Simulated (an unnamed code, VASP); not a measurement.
**One calculation of Ge, two programs**

INCAR

```
SYSTEM = Ge
PREC     = Accurate       ! precision mode
ENCUT    = 520            ! plane-wave cutoff, eV
EDIFF    = 1E-6           ! SCF threshold, eV
ISMEAR   = 0              ! smearing method
SIGMA    = 0.15           ! smearing width, eV
LREAL    = .False.        ! projectors in reciprocal space
LASPH    = .True.         ! aspherical terms in the spheres
NELM     = 60             ! most SCF steps
ALGO     = Fast           ! electronic algorithm
ISIF     = 2              ! what is computed and relaxed
LWAVE    = .False.        ! write WAVECAR
LCHARG   = .False.        ! write CHGCAR
NBANDS   = 66             ! bands
```

The input KPOINTS:

```
Automatic mesh
0
Gamma
  9 9 9
  0 0 0
```

Contents of POSCAR:

```
Ge
1.0
    5.1241000000      2.9584005144      1.9825333333
   -5.1241000000      2.9584005144      1.9825333333
    0.0000000000     -5.9168010287      1.9825333333
Ge
8
Direct
    0.7160372198      0.7160372198      0.7160372198
    0.2839627802      0.2839627802      0.2839627802
    0.0289443365      0.7253625346      0.5322921793
    0.5322921793      0.0289443365      0.7253625346
    0.7253625346      0.5322921793      0.0289443365
    0.9710556635      0.2746374654      0.4677078207
    0.4677078207      0.9710556635      0.2746374654
    0.2746374654      0.4677078207      0.9710556635
```

Input for the unnamed code:

```yaml
crystal:
  lattice:
    - [5.1241, 2.9584005144, 1.9825333333]
    - [-5.1241, 2.9584005144, 1.9825333333]
    - [0.0, -5.9168010287, 1.9825333333]
  atoms:
    - { symbol: Ge, position: [0.7160372198, 0.7160372198, 0.7160372198] }
    - { symbol: Ge, position: [0.2839627802, 0.2839627802, 0.2839627802] }
    - { symbol: Ge, position: [0.0289443365, 0.7253625346, 0.5322921793] }
    - { symbol: Ge, position: [0.5322921793, 0.0289443365, 0.7253625346] }
    - { symbol: Ge, position: [0.7253625346, 0.5322921793, 0.0289443365] }
    - { symbol: Ge, position: [0.9710556635, 0.2746374654, 0.4677078207] }
    - { symbol: Ge, position: [0.4677078207, 0.9710556635, 0.2746374654] }
    - { symbol: Ge, position: [0.2746374654, 0.4677078207, 0.9710556635] }
basis:
  ecutwfc: 420
kpoints:
  mp_grid: { grid: [9, 9, 9] }
hamiltonian:
  xc: lda
  pseudopotentials: { kind: paw, paw: { folder: soft_1 } }
scf:
  occupations: { method: gaussian, width: 0.15 }
output:
  forces: true
  stress: true
  eigenvalues: true
  write_density: true
  write_potential: true
  elf: true
  volumetric_format: npy
```

Alike in both runs: task single point; functional LDA; k mesh 9 × 9 × 9; occupations gaussian, width 0.15 eV; no spin polarisation.

|  | VASP | unnamed code |
| --- | --- | --- |
| version | VASP 6.6.1 | unnamed code |
| potentials or method | VASP PAW LDA potentials, release 64 (Ge_d) | scalar-relativistic, plane waves, PAW |
| plane-wave cutoff (eV) | 520 | 420 |
| valence electrons in the cell | 112 | 112 |

|  | VASP | unnamed code | unnamed code less VASP |
| --- | --- | --- | --- |
| gap on the k mesh at the Fermi level (eV) | none | none | - |
| pressure (GPa) | -7.0 | -7.0 | +0.01 |
| traceless stress, the component that is largest in VASP (GPa) | 1.70 | 1.70 | -0.008 |
| rms of the force components (eV/Å) | 0.164 | 0.165 | +0.0012 |

The unnamed code warns that its potentials were made for another functional, while VASP's fit it. LDA's correlation is that of Perdew and Zunger in VASP and of Perdew and Wang (1992) in the unnamed code. Atom by atom the forces differ by 0.002 eV/Å (rms over components). A gap of «none» marks a metal or a gap that the smearing closes.

How long it took:

|  | unnamed code | VASP |
| --- | --- | --- |
| wall time | 9.5 s | not given |
| run on | 4 threads | 1 core |
| processor | AMD EPYC 9R45 (Zen 5) | virtual AMD Turin |
| launch command | `dft run input.yaml --threads 4 --pin off --max-ram 8192MiB --backend cpu --events-out ev --progress --plain --runs-dir out` | `mpirun -np 1 vasp_std > vasp.out` |

Each run was timed once on a shared host, so it is rough. A run may also have computed things that aren't shown. The unnamed code was a development build. These times show the scale of the cost.
